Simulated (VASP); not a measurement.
Input of a VASP 6.6.1 run:

The input INCAR:

```
PREC = Accurate ; ENCUT = 400
EDIFF = 1E-8 ; ISMEAR = -1
SIGMA = 0.05 ; LREAL = False
LASPH = True ; NELM = 120
ALGO = Normal ; ISIF = 2
LWAVE = False ; LCHARG = False
GGA = PE ; LEFG = True
NBANDS = 15 ; GGA_COMPAT = False
```

File KPOINTS:

```
regular mesh
0
Gamma
  9 9 9
```

POSCAR

```
TePt
1.0
    0.0000000000      3.0747733184      3.0747733184
    3.0747733184      0.0000000000      3.0747733184
    3.0747733184      3.0747733184      0.0000000000
Pt Te
1 1
Direct
    0.0000000000      0.0000000000      0.0000000000
    0.2500000000      0.2500000000      0.2500000000
```

Potentials or basis: VASP PAW PBE potentials, release 64 (Pt, Te).

The run is started by

```sh
$ cat potpaw_PBE.64/Pt/POTCAR potpaw_PBE.64/Te/POTCAR > POTCAR
$ mpirun -np 1 vasp_std > vasp.out
```

Q: Predict the band gap on the k mesh.

A: Zero (bands 8 and 9 overlap by 3.35 eV).

Q: Predict the pressure.

A: -4.4 GPa.

Caveat: the cell stands under tension; spin-orbit coupling is left out, which moves the levels of the heavy elements.

Timing: the VASP run behind this (2 atoms in its input) took 24 s of wall time on one MPI rank of Intel Xeon 8481C. The host was shared with other jobs, which can slow a run.
